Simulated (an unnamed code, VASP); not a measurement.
# Pb in VASP and in the unnamed code

INCAR

```
PREC = Accurate ; ENCUT = 520
EDIFF = 1E-6 ; ISMEAR = -1
SIGMA = 0.1 ; LREAL = False
LASPH = True ; NELM = 100
ALGO = Normal ; ISIF = 2
LWAVE = False ; LCHARG = False
GGA = CA ; NBANDS = 21
```

File KPOINTS:

```
Automatic mesh
0
Gamma
  12 12 7
```

Contents of POSCAR:

```
Pb
1.0
    3.2934558255      0.0000000000      0.0000000000
   -1.6467279128      2.8522164111      0.0000000000
    0.0000000000      0.0000000000      5.4079674098
Pb
2
Direct
    0.3333333333      0.6666666667      0.2500000000
    0.6666666667      0.3333333333      0.7500000000
```

Input for the unnamed code:

```yaml
crystal:
  lattice:
    - [3.2934558255, 0.0, 0.0]
    - [-1.6467279128, 2.8522164111, 0.0]
    - [0.0, 0.0, 5.4079674098]
  atoms:
    - { symbol: Pb, position: [0.3333333333, 0.6666666667, 0.25] }
    - { symbol: Pb, position: [0.6666666667, 0.3333333333, 0.75] }
hamiltonian:
  xc: lda
  pseudopotentials:
    kind: paw
    paw:
      Pb: "pseudopotentials/Pb.paw"
basis:
  ecutwfc: 420
  fft_grid_basis: typed
kpoints:
  mp_grid: { grid: [12, 12, 7], shift: [0, 0, 0] }
magnetization:
  spin_polarized: false
scf:
  occupations: { method: fermi_dirac, width: 0.1 }
  lower_state_search: "off"
output:
  stress: true
```

Alike in both runs: task single point; functional LDA; k mesh 12 × 12 × 7; occupations fermi-dirac, width 0.1 eV; no spin polarisation.

```csv
,VASP,unnamed code
version,VASP 6.6.1,unnamed code
potentials or method,"VASP PAW LDA potentials, release 64 (Pb_d), cutoff 520 eV","plane waves (420 eV) with PAW, scalar-relativistic"
valence electrons in the cell,28,28
```

VASP gave:

| Item | Value |
| --- | --- |
| pressure (GPa) | 9.5 |
| traceless stress, the component that is largest in VASP (GPa) | -0.77 |

Task: Estimate the unnamed code's values.

Result: Pressure (GPa): 9.4; traceless stress, the component that is largest in VASP (GPa): -0.70.

LDA's correlation is that of Perdew and Zunger in VASP and of Perdew and Wang (1992) in the unnamed code.

Neither program's run includes spin-orbit coupling.
